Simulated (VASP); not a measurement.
# PbS (Fm-3m) in VASP: notebook

PbS is run at these levels: PBE; tasks: single point, relaxation of cell and atoms.

Program: VASP 6.6.1. These are calculated values, not measurements. Logs are shortened: lines on timing, memory, paths and dates and some standing lists are left out, and cuts for length are marked.

## Step 1: The cell of the first run

The structure is cubic, space group Fm-3m (No. 225). The conventional cell has a = 5.851 Å, b = 5.851 Å, c = 5.851 Å, α = 90.00°, β = 90.00°, γ = 90.00°. Within 3.9 Å of Pb (site symmetry m-3m) lie 6 S at 2.93 Å. Within 3.9 Å of S (site symmetry m-3m) lie 6 Pb at 2.93 Å.

## Step 2: Single point, PBE

INCAR

```
SYSTEM = PbS
PREC     = Accurate       ! precision mode
ENCUT    = 500            ! plane-wave cutoff, eV
EDIFF    = 1E-6           ! SCF threshold, eV
ISMEAR   = 0              ! smearing method
SIGMA    = 0.01           ! smearing width, eV
LREAL    = .FALSE.        ! projectors in reciprocal space
LASPH    = .TRUE.         ! aspherical terms in the spheres
NELM     = 120            ! most SCF steps
ALGO     = Normal         ! electronic algorithm
ISIF     = 2              ! what is computed and relaxed
LWAVE    = .FALSE.        ! write WAVECAR
LCHARG   = .FALSE.        ! write CHGCAR
GGA      = PE             ! functional
NBANDS   = 17             ! bands
GGA_COMPAT= .FALSE.
```

KPOINTS

```
Automatic mesh
0
G
  6 6 6
  0 0 0
```

POSCAR

```
PbS
1.0
    0.0000000000      2.9253946433      2.9253946433
    2.9253946433      0.0000000000      2.9253946433
    2.9253946433      2.9253946433      0.0000000000
Pb S
1 1
Direct
    0.0000000000      0.0000000000      0.0000000000
    0.5000000000      0.5000000000      0.5000000000
```

Potentials or basis: VASP PAW PBE potentials, release 64 (Pb_d, S).

Run with:

```sh
> cat potpaw_PBE.64/Pb_d/POTCAR potpaw_PBE.64/S/POTCAR > POTCAR
> mpirun -np 1 vasp_std > vasp.out
```

OUTCAR:

```text
SYSTEM = PbS
   PREC = Accurate
   ENCUT = 500
   EDIFF = 1E-6
   ISMEAR = 0
   LREAL = .FALSE.
   LASPH = .TRUE.
   NELM = 120
   ISIF = 2
   GGA = PE

 ion  position               nearest neighbor table
   1  0.000  0.000  0.000-   2 2.93   2 2.93   2 2.93   2 2.93   2 2.93   2 2.93
   2  0.500  0.500  0.500-   1 2.93   1 2.93   1 2.93   1 2.93   1 2.93   1 2.93

  LATTYP: Found a face centered cubic cell.
 ALAT       =     5.8507892866

  Lattice vectors:

 A1 = (   0.0000000000,   2.9253946433,   2.9253946433)
 A2 = (   2.9253946433,   0.0000000000,   2.9253946433)
 A3 = (   2.9253946433,   2.9253946433,   0.0000000000)

Analysis of symmetry for initial positions (statically):
=====================================================================
 Subroutine PRICEL returns:
 Original cell was already a primitive cell.

 Routine SETGRP: Setting up the symmetry group for a
 face centered cubic supercell.

 Subroutine GETGRP returns: Found 48 space group operations
 (whereof 48 operations were pure point group operations)
 out of a pool of 48 trial point group operations.

The static configuration has the point symmetry O_h .

Analysis of symmetry for dynamics (positions and initial velocities):
=====================================================================
 Subroutine PRICEL returns:
 Original cell was already a primitive cell.

 Routine SETGRP: Setting up the symmetry group for a
 face centered cubic supercell.

 Subroutine GETGRP returns: Found 48 space group operations
 (whereof 48 operations were pure point group operations)
 out of a pool of 48 trial point group operations.

The dynamic configuration has the point symmetry O_h .

 Subroutine INISYM returns: Found 48 space group operations
 (whereof 48 operations are pure point group operations),
 and found     1 'primitive' translations

----------------------------------------------------------------------------------------

                                     Primitive cell

  volume of cell :      50.0707

  direct lattice vectors                    reciprocal lattice vectors
     0.000000000  2.925394643  2.925394643    -0.170917111  0.170917111  0.170917111
     2.925394643  0.000000000  2.925394643     0.170917111 -0.170917111  0.170917111
     2.925394643  2.925394643  0.000000000     0.170917111  0.170917111 -0.170917111

  length of vectors
     4.137132780  4.137132780  4.137132780     0.296037120  0.296037120  0.296037120

  position of ions in fractional coordinates (direct lattice)
     0.000000000  0.000000000  0.000000000
     0.500000000  0.500000000  0.500000000

  ion indices of the primitive-cell ions
   primitive index   ion index
                 1           1
                 2           2

----------------------------------------------------------------------------------------

 KPOINTS: Automatic mesh

Automatic generation of k-mesh.
 Grid dimensions read from file:
 generate k-points for:    6    6    6

 Generating k-lattice:

  Cartesian coordinates                     Fractional coordinates (reciprocal lattice)
    -0.028486185  0.028486185  0.028486185     0.166666667  0.000000000  0.000000000
     0.028486185 -0.028486185  0.028486185     0.000000000  0.166666667  0.000000000
     0.028486185  0.028486185 -0.028486185     0.000000000  0.000000000  0.166666667

  Length of vectors
     0.049339520  0.049339520  0.049339520

  Shift w.r.t. Gamma in fractional coordinates (k-lattice)
     0.000000000  0.000000000  0.000000000

 Subroutine IBZKPT returns following result:
 ===========================================

 Found     16 irreducible k-points:

 Following reciprocal coordinates:
            Coordinates               Weight
  0.000000  0.000000  0.000000      1.000000
  0.166667  0.000000  0.000000      8.000000
  0.333333  0.000000  0.000000      8.000000
  0.500000  0.000000  0.000000      4.000000
  0.166667  0.166667  0.000000      6.000000
  0.333333  0.166667  0.000000     24.000000
[... 8 lines left out ...]
 -0.333333  0.333333  0.166667     24.000000
 -0.333333  0.500000  0.166667     12.000000
   k-points           NKPTS =     16   k-points in BZ     NKDIM =     16   number of bands    NBANDS=     17
   number of dos      NEDOS =    301   number of ions     NIONS =      2
   total plane-waves  NPLWV =  27000
   dimension x,y,z NGX =    30 NGY =   30 NGZ =   30
   dimension x,y,z NGXF=    60 NGYF=   60 NGZF=   60
   ions per type =               1   1
   NGX,Y,Z   is equivalent  to a cutoff of  12.06, 12.06, 12.06 a.u.
   NGXF,Y,Z  is equivalent  to a cutoff of  24.11, 24.11, 24.11 a.u.
 SYSTEM =  PbS
   PREC   = accura    normal or accurate (medium, high low for compatibility)
   ISTART =      0    job   : 0-new  1-cont  2-samecut
   ICHARG =      2    charge: 1-file 2-atom 10-const
   ISPIN  =      1    spin polarized calculation?
   LNONCOLLINEAR =      F non collinear calculations
   LSORBIT =      F    spin-orbit coupling
   LASPH  =      T    aspherical Exc in radial PAW
   ENCUT  =  500.0 eV  36.75 Ry    6.06 a.u.   7.54  7.54  7.54*2*pi/ulx,y,z
   NELM   =    120;   NELMIN=  2; NELMDL= -5     # of ELM steps
   EDIFF  = 0.1E-05   stopping-criterion for ELM
   LREAL  =      F    real-space projection
   EDIFFG = 0.1E-04   stopping-criterion for IOM
   NSW    =      0    number of steps for IOM
   IBRION =     -1    ionic relax: 0-MD 1-quasi-New 2-CG
   NFREE  =      0    steps in history (QN), initial steepest desc. (CG)
   ISIF   =      2    stress and relaxation
   ISYM   =      2    0-nonsym 1-usesym 2-fastsym
   POTIM  = 0.5000    time-step for ionic-motion
   TEBEG  =    0.0;   TEEND  =   0.0 temperature during run
   PSTRESS=    0.0 pullay stress
   NELECT =      20.0000    total number of electrons
   NUPDOWN=      -1.0000    fix difference up-down
   EMIN   =  10.00;   EMAX   =-10.00  energy-range for DOS
   EFERMI =   0.00;   METHOD = LEGACY
   ISMEAR =     0;   SIGMA  =   0.01  broadening in eV -4-tet -1-fermi 0-gaus
   EFERMI_NEDOS =   21; number of points for ismear=-14 and -15
   IALGO  =     38    algorithm
   IMIX   =      4    mixing-type and parameters
     AMIX     =   0.40;   BMIX     =  1.00
     AMIX_MAG =   1.60;   BMIX_MAG =  1.00
  volume/ion in A,a.u.               =      25.04       168.95
  Fermi-wavevector in a.u.,A,eV,Ry     =   1.205657  2.278361 19.777542  1.453608
  Thomas-Fermi vector in A             =   2.341347
   LORBIT       =      0    0 simple, 1 ext, 2 COOP (PROOUT), +10 PAW based schemes
   GGA     = PE    functional components
   LHFCALC =     F    Hartree Fock is set to
   AEXX    =    0.0000 exact exchange contribution
   IVDW    =     0    specifies the selected vdW correction
   LEPSILON=     F    determine dielectric tensor
   LRPA    =     F    only Hartree local field effects (RPA)
 non-spin polarized calculation
 Gauss-broadening in eV      SIGMA  =   0.01
  energy-cutoff  :      500.00
  volume of cell :       50.07
 maximum number of plane-waves:      1303
   NGX = 15   NGY = 15   NGZ = 15

 number of electron      19.9999998 magnetization

 Free energy of the ion-electron system (eV)
  ---------------------------------------------------
  ext. energy  EPLUGINS =         0.00000000
  ---------------------------------------------------
  free energy    TOTEN  =        -8.71095871 eV

  energy without entropy =       -8.71095871  energy(sigma->0) =       -8.71095871

 E-fermi :   6.4883     XC(G=0):  -9.8783

 val. band max:        6.4268462009   @ k =   0.5000   0.0000   0.0000
 cond. band min:       6.6308396200   @ k =   0.5000   0.0000   0.0000
 fundamental gap:      0.2039934191
 Fermi energy:         6.4883311478

 k-point     1 :       0.0000    0.0000    0.0000
  band No.  band energies     occupation
      1     -10.5203      2.00000
      2     -10.5203      2.00000
      3     -10.5203      2.00000
      4     -10.5051      2.00000
      5     -10.5051      2.00000
      6      -7.6066      2.00000
[... 9 lines left out ...]
     16      12.9960      0.00000
     17      14.9050      0.00000

 k-point     2 :       0.1667    0.0000    0.0000
  band No.  band energies     occupation
      1     -10.5194      2.00000
      2     -10.5194      2.00000
      3     -10.5192      2.00000
      4     -10.5020      2.00000
      5     -10.5020      2.00000
      6      -7.3573      2.00000
[... 9 lines left out ...]
     16      13.6266      0.00000
     17      16.8833      0.00000

 k-point     3 :       0.3333    0.0000    0.0000
  band No.  band energies     occupation
      1     -10.5360      2.00000
      2     -10.5360      2.00000
      3     -10.5181      2.00000
      4     -10.4770      2.00000
      5     -10.4770      2.00000
      6      -6.7189      2.00000
[... 9 lines left out ...]
     16      15.0495      0.00000
     17      18.8529      0.00000

 k-point     4 :       0.5000    0.0000    0.0000
  band No.  band energies     occupation
      1     -10.5450      2.00000
      2     -10.5450      2.00000
      3     -10.5179      2.00000
      4     -10.4638      2.00000
      5     -10.4637      2.00000
      6      -6.2615      2.00000
[... 9 lines left out ...]
     16      16.4227      0.00000
     17      17.0079      0.00000
[... 183 lines left out ...]
      1     -10.6038      2.00000
      2     -10.5219      2.00000
      3     -10.5111      2.00000
      4     -10.4738      2.00000
      5     -10.4682      2.00000
      6      -6.1955      2.00000
[... 9 lines left out ...]
     16      17.0290      0.00000
     17      17.4190      0.00000

 k-point    15 :      -0.3333    0.3333    0.1667
  band No.  band energies     occupation
      1     -10.6174      2.00000
      2     -10.5170      2.00000
      3     -10.4982      2.00000
      4     -10.4948      2.00000
      5     -10.4574      2.00000
      6      -5.8607      2.00000
[... 9 lines left out ...]
     16      17.7623      0.00000
     17      18.2365      0.00000

 k-point    16 :      -0.3333    0.5000    0.1667
  band No.  band energies     occupation
      1     -10.6590      2.00000
      2     -10.5265      2.00000
      3     -10.4951      2.00000
      4     -10.4756      2.00000
      5     -10.4488      2.00000
      6      -5.7245      2.00000
[... 9 lines left out ...]
     16      18.3350      0.00000
     17      18.5904      0.00000

------------------------ aborting loop because EDIFF is reached ----------------------------------------

  FORCE on cell =-STRESS in cart. coord.  units (eV):
  Direction    XX          YY          ZZ          XY          YZ          ZX
  --------------------------------------------------------------------------------------
  -------------------------------------------------------------------------------------
  Total        1.5332785      1.5332785      1.5332785     -0.0000000      0.0000000     -0.0000000
  in kB       49.0623403     49.0623403     49.0623403     -0.0000000      0.0000000     -0.0000000
  external PRESSURE =      49.0623403 kB  Pullay stress =       0.0000000 kB

 VOLUME and BASIS-vectors are now :
 -----------------------------------------------------------------------------
  energy-cutoff  :      500.00
  volume of cell :       50.07
      direct lattice vectors                 reciprocal lattice vectors
     0.000000000  2.925394643  2.925394643    -0.170917111  0.170917111  0.170917111
     2.925394643  0.000000000  2.925394643     0.170917111 -0.170917111  0.170917111
     2.925394643  2.925394643  0.000000000     0.170917111  0.170917111 -0.170917111

 POSITION                                       TOTAL-FORCE (eV/Angst)
 -----------------------------------------------------------------------------------
      0.00000      0.00000      0.00000        -0.000000      0.000000     -0.000000
      2.92539      2.92539      2.92539         0.000000     -0.000000      0.000000
 -----------------------------------------------------------------------------------
    total drift:                               -0.000000      0.000000      0.000000

  FREE ENERGIE OF THE ION-ELECTRON SYSTEM (eV)
  ---------------------------------------------------
  free  energy   TOTEN  =        -8.7109587094 eV

  energy  without entropy=       -8.7109587094  energy(sigma->0) =       -8.71095871
```

It took 10 s on 1 thread of Intel Xeon 8481C, shared host; peak memory 0.17 GiB.

What came out:

- Free energy: -8.7110 eV
- Pressure: 4.9 GPa
- Band gap on the k mesh: 0.20 eV

Levels at points of the mesh, in eV from the valence-band top:
| k point | band 8 | band 9 | band 10 | band 11 | band 12 | band 13 |
| --- | --- | --- | --- | --- | --- | --- |
| (0.00, 0.00, 0.00) | -2.44 | -2.44 | -2.44 | 5.29 | 5.29 | 5.29 |
| (0.50, 0.00, 0.00) | -2.01 | -2.01 | 0.00 | 0.20 | 1.82 | 1.82 |
| (0.50, 0.50, 0.00) | -5.61 | -3.77 | -3.77 | 3.62 | 5.66 | 5.79 |

Caveat: the cell stands under pressure; spin-orbit coupling is left out, which moves the levels of the heavy elements. A k mesh can miss the band edges.

(Continued in part 2 of 2.)
